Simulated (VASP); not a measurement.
# SnO2 (P4_2/mnm) in VASP: single point with HSE06

Aim: the single point of SnO2 with HSE06.

Everything below comes from runs of VASP 6.6.1. Logs are shortened: lines on timing, memory, paths and dates and some standing lists are left out, and cuts for length are marked.

### Step 1. The cell of the first run

The structure is tetragonal, space group P4_2/mnm (No. 136). The conventional cell has a = 4.760 Å, b = 4.760 Å, c = 3.200 Å, α = 90.00°, β = 90.00°, γ = 90.00°. Within 2.7 Å of Sn (site symmetry mmm) lie 6 O at 2.06 to 2.07 Å. O (site symmetry m2m) has 3 Sn at 2.06 to 2.07 Å and 1 O at 2.61 Å within 2.7 Å.

### Step 2. Single point, HSE06

POSCAR

```
SnO2
1.0
    4.7604949051      0.0000000000      0.0000000000
    0.0000000000      4.7604949051      0.0000000000
    0.0000000000      0.0000000000      3.2001628086
Sn O
2 4
Direct
    0.0000000000      0.0000000000      0.0000000000
    0.5000000000      0.5000000000      0.5000000000
    0.3058809152      0.3058809152      0.0000000000
    0.1941190848      0.8058809152      0.5000000000
    0.6941190848      0.6941190848      0.0000000000
    0.8058809152      0.1941190848      0.5000000000
```

INCAR.step1

```
SYSTEM = SnO2
PREC = Accurate ; ENCUT = 520
EDIFF = 1E-5 ; ISMEAR = 0
SIGMA = 0.01 ; LREAL = .False.
LASPH = .True. ; NELM = 80
ALGO = Normal ; ISIF = 2
LWAVE = .True. ; LCHARG = .False.
NBANDS = 35 ; GGA = PE
KPAR = 4
```

INCAR.step2

```
SYSTEM = SnO2
PREC = Accurate ; ENCUT = 520
EDIFF = 1E-7 ; ISMEAR = 0
SIGMA = 0.01 ; LREAL = .False.
LASPH = .True. ; NELM = 80
ALGO = Normal ; ISIF = 2
LWAVE = .False. ; LCHARG = .False.
GGA = PE ; LHFCALC = .True.
HFSCREEN = 0.2079 ; PRECFOCK = Fast
NBANDS = 35 ; ISTART = 1
KPAR = 4
```

KPOINTS

```
Automatic mesh
0
Gamma
  4 4 4
  0 0 0
```

Potentials or basis: VASP PAW PBE potentials, release 64 (Sn_d, O).

Command:

```console
$ cat potpaw_PBE.64/Sn_d/POTCAR potpaw_PBE.64/O/POTCAR > POTCAR
$ cp INCAR.step1 INCAR
$ mpirun -np 4 vasp_std > vasp.out
$ cp INCAR.step2 INCAR
$ mpirun -np 4 vasp_std > vasp.out
```

OUTCAR:

```text
SYSTEM = SnO2
   PREC = Accurate
   ENCUT = 520
   EDIFF = 1E-7
   ISMEAR = 0
   LREAL = .False.
   LASPH = .True.
   NELM = 80
   ISIF = 2
   GGA = PE
   LHFCALC = .True.
   HFSCREEN = 0.2079
   PRECFOCK = Fast
   ISTART = 1

 ion  position               nearest neighbor table
   1  0.000  0.000  0.000-   3 2.06   5 2.06   4 2.07   6 2.07   4 2.07   6 2.07   2 3.73   2 3.73
                             2 3.73   2 3.73   2 3.73   2 3.73   2 3.73   2 3.73
   2  0.500  0.500  0.500-   4 2.06   6 2.06   5 2.07   3 2.07   3 2.07   5 2.07   1 3.73   1 3.73
                             1 3.73   1 3.73   1 3.73   1 3.73   1 3.73   1 3.73
   3  0.306  0.306  0.000-   1 2.06   2 2.07   2 2.07
   4  0.194  0.806  0.500-   2 2.06   1 2.07   1 2.07
   5  0.694  0.694  0.000-   1 2.06   2 2.07   2 2.07
   6  0.806  0.194  0.500-   2 2.06   1 2.07   1 2.07

  LATTYP: Found a simple tetragonal cell.
 ALAT       =     4.7604949051
 C/A-ratio  =     0.6722332178

  Lattice vectors:

 A1 = (   4.7604949051,   0.0000000000,   0.0000000000)
 A2 = (   0.0000000000,   4.7604949051,   0.0000000000)
 A3 = (   0.0000000000,   0.0000000000,   3.2001628086)

Analysis of symmetry for initial positions (statically):
=====================================================================
 Subroutine PRICEL returns:
 Original cell was already a primitive cell.

 Routine SETGRP: Setting up the symmetry group for a
 simple tetragonal supercell.

 Subroutine GETGRP returns: Found 16 space group operations
 (whereof  8 operations were pure point group operations)
 out of a pool of 16 trial point group operations.

The static configuration has the point symmetry D_2h.
 The point group associated with its full space group is D_4h.

Analysis of symmetry for dynamics (positions and initial velocities):
=====================================================================
 Subroutine PRICEL returns:
 Original cell was already a primitive cell.

 Routine SETGRP: Setting up the symmetry group for a
 simple tetragonal supercell.

 Subroutine GETGRP returns: Found 16 space group operations
 (whereof  8 operations were pure point group operations)
 out of a pool of 16 trial point group operations.

The dynamic configuration has the point symmetry D_2h.
 The point group associated with its full space group is D_4h.

 Subroutine INISYM returns: Found 16 space group operations
 (whereof  8 operations are pure point group operations),
 and found     1 'primitive' translations

----------------------------------------------------------------------------------------

                                     Primitive cell

  volume of cell :      72.5231

  direct lattice vectors                    reciprocal lattice vectors
     4.760494905  0.000000000  0.000000000     0.210062193  0.000000000  0.000000000
     0.000000000  4.760494905  0.000000000     0.000000000  0.210062193  0.000000000
     0.000000000  0.000000000  3.200162809     0.000000000  0.000000000  0.312484102

  length of vectors
     4.760494905  4.760494905  3.200162809     0.210062193  0.210062193  0.312484102

  position of ions in fractional coordinates (direct lattice)
     0.000000000  0.000000000  0.000000000
     0.500000000  0.500000000  0.500000000
     0.305880915  0.305880915  0.000000000
     0.194119085  0.805880915  0.500000000
     0.694119085  0.694119085  0.000000000
     0.805880915  0.194119085  0.500000000

  ion indices of the primitive-cell ions
   primitive index   ion index
                 1           1
                 2           2
                 3           3
                 4           4
                 5           5
                 6           6

----------------------------------------------------------------------------------------

 KPOINTS: Automatic mesh

Automatic generation of k-mesh.
 Grid dimensions read from file:
 generate k-points for:    4    4    4

 Generating k-lattice:

  Cartesian coordinates                     Fractional coordinates (reciprocal lattice)
     0.052515548  0.000000000  0.000000000     0.250000000  0.000000000  0.000000000
     0.000000000  0.052515548  0.000000000     0.000000000  0.250000000  0.000000000
     0.000000000  0.000000000  0.078121025     0.000000000  0.000000000  0.250000000

  Length of vectors
     0.052515548  0.052515548  0.078121025

  Shift w.r.t. Gamma in fractional coordinates (k-lattice)
     0.000000000  0.000000000  0.000000000

 Subroutine IBZKPT returns following result:
 ===========================================

 Found     18 irreducible k-points:

 Following reciprocal coordinates:
            Coordinates               Weight
  0.000000  0.000000  0.000000      1.000000
  0.250000  0.000000  0.000000      4.000000
  0.500000  0.000000  0.000000      2.000000
  0.250000  0.250000  0.000000      4.000000
  0.500000  0.250000  0.000000      4.000000
  0.500000  0.500000  0.000000      1.000000
[... 10 lines left out ...]
  0.500000  0.250000  0.500000      4.000000
  0.500000  0.500000  0.500000      1.000000
   k-points           NKPTS =     18   k-points in BZ     NKDIM =     64   number of bands    NBANDS=     35
   number of dos      NEDOS =    301   number of ions     NIONS =      6
   total plane-waves  NPLWV =  31104
   dimension x,y,z NGX =    36 NGY =   36 NGZ =   24
   dimension x,y,z NGXF=    72 NGYF=   72 NGZF=   48
   ions per type =               2   4
   NGX,Y,Z   is equivalent  to a cutoff of  12.57, 12.57, 12.47 a.u.
   NGXF,Y,Z  is equivalent  to a cutoff of  25.14, 25.14, 24.94 a.u.
 SYSTEM =  SnO2
   PREC   = accura    normal or accurate (medium, high low for compatibility)
   ISTART =      1    job   : 0-new  1-cont  2-samecut
   ICHARG =      0    charge: 1-file 2-atom 10-const
   ISPIN  =      1    spin polarized calculation?
   LNONCOLLINEAR =      F non collinear calculations
   LSORBIT =      F    spin-orbit coupling
   LASPH  =      T    aspherical Exc in radial PAW
   ENCUT  =  520.0 eV  38.22 Ry    6.18 a.u.   8.85  8.85  5.95*2*pi/ulx,y,z
   NELM   =     80;   NELMIN=  2; NELMDL=  0     # of ELM steps
   EDIFF  = 0.1E-06   stopping-criterion for ELM
   LREAL  =      F    real-space projection
   EDIFFG = 0.1E-05   stopping-criterion for IOM
   NSW    =      0    number of steps for IOM
   IBRION =     -1    ionic relax: 0-MD 1-quasi-New 2-CG
   NFREE  =      0    steps in history (QN), initial steepest desc. (CG)
   ISIF   =      2    stress and relaxation
   ISYM   =      3    0-nonsym 1-usesym 2-fastsym
   POTIM  = 0.5000    time-step for ionic-motion
   TEBEG  =    0.0;   TEEND  =   0.0 temperature during run
   PSTRESS=    0.0 pullay stress
   NELECT =      52.0000    total number of electrons
   NUPDOWN=      -1.0000    fix difference up-down
   EMIN   =  10.00;   EMAX   =-10.00  energy-range for DOS
   EFERMI =   0.00;   METHOD = LEGACY
   ISMEAR =     0;   SIGMA  =   0.01  broadening in eV -4-tet -1-fermi 0-gaus
   EFERMI_NEDOS =   21; number of points for ismear=-14 and -15
   IALGO  =     38    algorithm
   IMIX   =      1    mixing-type and parameters
     AMIX     =   0.40;   BMIX     =  1.00
     AMIX_MAG =   1.60;   BMIX_MAG =  1.00
  volume/ion in A,a.u.               =      12.09        81.57
  Fermi-wavevector in a.u.,A,eV,Ry     =   1.465268  2.768956 29.211865  2.147011
  Thomas-Fermi vector in A             =   2.581146
   LORBIT       =      0    0 simple, 1 ext, 2 COOP (PROOUT), +10 PAW based schemes
   GGA     = PE    functional components
   LHFCALC =     T    Hartree Fock is set to
   PRECFOCK=fast      Normal, Fast or Accurate (Low or Medium for compatibility)
   ENCUT4O =  -1.0   cutoff for four orbital integrals eV
   NKREDX  =     1    reduce k-point grid by
   NKREDY  =     1    reduce k-point grid by
   NKREDZ  =     1    reduce k-point grid by
   AEXX    =    0.2500 exact exchange contribution
   HFSCREEN=    0.2079 screening length (either q_TF or 0.3 A-1)
   HFSCREENC=   0.2079 screening length for correlation (either q_TF or 0.3 A-1)
   ENCUTFOCK=  -1.0 apply spherical cutoff to Coloumb kernel
   IVDW    =     0    specifies the selected vdW correction
   LEPSILON=     F    determine dielectric tensor
   LRPA    =     F    only Hartree local field effects (RPA)
 non-spin polarized calculation
 Gauss-broadening in eV      SIGMA  =   0.01
  energy-cutoff  :      520.00
  volume of cell :       72.52
 maximum number of plane-waves:      1992
 NGX is ok and might be reduce to    36

 number of electron      52.0000003 magnetization

 Free energy of the ion-electron system (eV)
  ---------------------------------------------------
  ext. energy  EPLUGINS =         0.00000000
  ---------------------------------------------------
  free energy    TOTEN  =       -47.36738518 eV

  energy without entropy =      -47.36738518  energy(sigma->0) =      -47.36738518

 E-fermi :   4.7057     XC(G=0):  -9.1681

 val. band max:        4.6442734551   @ k =   0.0000   0.0000   0.0000
 cond. band min:       7.4758532476   @ k =   0.0000   0.0000   0.0000
 fundamental gap:      2.8315797925
 Fermi energy:         4.7056862273

 k-point     1 :       0.0000    0.0000    0.0000
  band No.  band energies     occupation
      1     -17.8194      2.00000
      2     -16.9366      2.00000
      3     -16.6650      2.00000
      4     -16.6650      2.00000
      5     -16.6400      2.00000
      6     -16.5911      2.00000
[... 27 lines left out ...]
     34      19.0074      0.00000
     35      19.3562      0.00000

 k-point     2 :       0.2500    0.0000    0.0000
  band No.  band energies     occupation
      1     -17.7165      2.00000
      2     -17.0783      2.00000
      3     -16.6617      2.00000
      4     -16.6616      2.00000
      5     -16.6425      2.00000
      6     -16.6424      2.00000
[... 27 lines left out ...]
     34      18.8644      0.00000
     35      19.2514      0.00000
[... 568 lines left out ...]
     34      18.3768      0.00000
     35      19.4494      0.00000

 k-point    18 :       0.5000    0.5000    0.5000
  band No.  band energies     occupation
      1     -17.5532      2.00000
      2     -17.5532      2.00000
      3     -17.0522      2.00000
      4     -17.0522      2.00000
      5     -16.4797      2.00000
      6     -16.4797      2.00000
[... 27 lines left out ...]
     34      18.0624      0.00000
     35      19.7276      0.00000

------------------------ aborting loop because EDIFF is reached ----------------------------------------

  FORCE on cell =-STRESS in cart. coord.  units (eV):
  Direction    XX          YY          ZZ          XY          YZ          ZX
  --------------------------------------------------------------------------------------
  -------------------------------------------------------------------------------------
  Total       -0.2466004     -0.2466004     -0.5116455      0.0000000      0.0000000      0.0000000
  in kB       -5.4478875     -5.4478875    -11.3032536      0.0000000      0.0000000      0.0000000
  external PRESSURE =      -7.3996762 kB  Pullay stress =       0.0000000 kB

 VOLUME and BASIS-vectors are now :
 -----------------------------------------------------------------------------
  energy-cutoff  :      520.00
  volume of cell :       72.52
      direct lattice vectors                 reciprocal lattice vectors
     4.760494905  0.000000000  0.000000000     0.210062193  0.000000000  0.000000000
     0.000000000  4.760494905  0.000000000     0.000000000  0.210062193  0.000000000
     0.000000000  0.000000000  3.200162809     0.000000000  0.000000000  0.312484102

 POSITION                                       TOTAL-FORCE (eV/Angst)
 -----------------------------------------------------------------------------------
      0.00000      0.00000      0.00000        -0.000000      0.000000      0.000000
      2.38025      2.38025      1.60008        -0.000000      0.000000      0.000000
      1.45614      1.45614      0.00000         0.029213      0.029213     -0.000000
      0.92410      3.83639      1.60008        -0.029213      0.029213      0.000000
      3.30435      3.30435      0.00000        -0.029213     -0.029213      0.000000
      3.83639      0.92410      1.60008         0.029213     -0.029213     -0.000000
 -----------------------------------------------------------------------------------
    total drift:                               -0.000000      0.000001      0.000001

  FREE ENERGIE OF THE ION-ELECTRON SYSTEM (eV)
  ---------------------------------------------------
  free  energy   TOTEN  =       -47.3673851788 eV

  energy  without entropy=      -47.3673851788  energy(sigma->0) =      -47.36738518
```

It took 22 min on 4 MPI ranks of Intel Xeon Platinum 8259CL at 2.50GHz (Skylake/Cascade Lake), shared host; peak memory 0.31 GiB.

What came out:

* Free energy: -47.3674 eV
* Pressure: -0.7 GPa
* Largest force: 0.041 eV/Å
* Band gap on the k mesh: 2.83 eV

Forces in eV/Å, atoms in the order of the input:
```
Sn   0.000  0.000  0.000
Sn   0.000  0.000  0.000
O    0.029  0.029  0.000
O   -0.029  0.029  0.000
O   -0.029 -0.029  0.000
O    0.029 -0.029  0.000
```

Stress tensor (GPa, compression positive):
```
-0.54  0.00  0.00
 0.00 -0.54  0.00
 0.00  0.00 -1.13
```

Levels at points of the mesh, in eV from the valence-band top:
| k point | band 22 | band 23 | band 24 | band 25 | band 26 | band 27 | band 28 | band 29 | band 30 | band 31 |
| --- | --- | --- | --- | --- | --- | --- | --- | --- | --- | --- |
| (0.00, 0.00, 0.00) | -1.04 | -1.04 | -0.71 | -0.71 | 0.00 | 2.83 | 8.10 | 8.14 | 8.14 | 12.27 |
| (0.50, 0.00, 0.00) | -1.95 | -0.98 | -0.98 | -0.59 | -0.59 | 6.18 | 6.18 | 8.95 | 8.95 | 13.12 |
| (0.50, 0.50, 0.00) | -1.94 | -1.13 | -1.13 | -0.97 | -0.97 | 6.68 | 6.68 | 9.37 | 9.37 | 13.15 |
| (0.00, 0.00, 0.50) | -2.49 | -1.74 | -1.74 | -1.33 | -1.33 | 8.17 | 8.17 | 11.73 | 11.73 | 12.84 |
| (0.50, 0.00, 0.50) | -1.75 | -1.14 | -1.14 | -0.52 | -0.52 | 8.45 | 8.45 | 9.94 | 9.94 | 13.22 |
| (0.50, 0.50, 0.50) | -2.24 | -0.94 | -0.94 | -0.89 | -0.89 | 6.66 | 6.66 | 10.80 | 10.80 | 13.23 |

Caveat: the k points lie up to 0.49 Å⁻¹ apart; the PAW data sets were made with another functional, which shifts forces and pressure a little; spin-orbit coupling is left out, which moves the levels of the heavy elements.
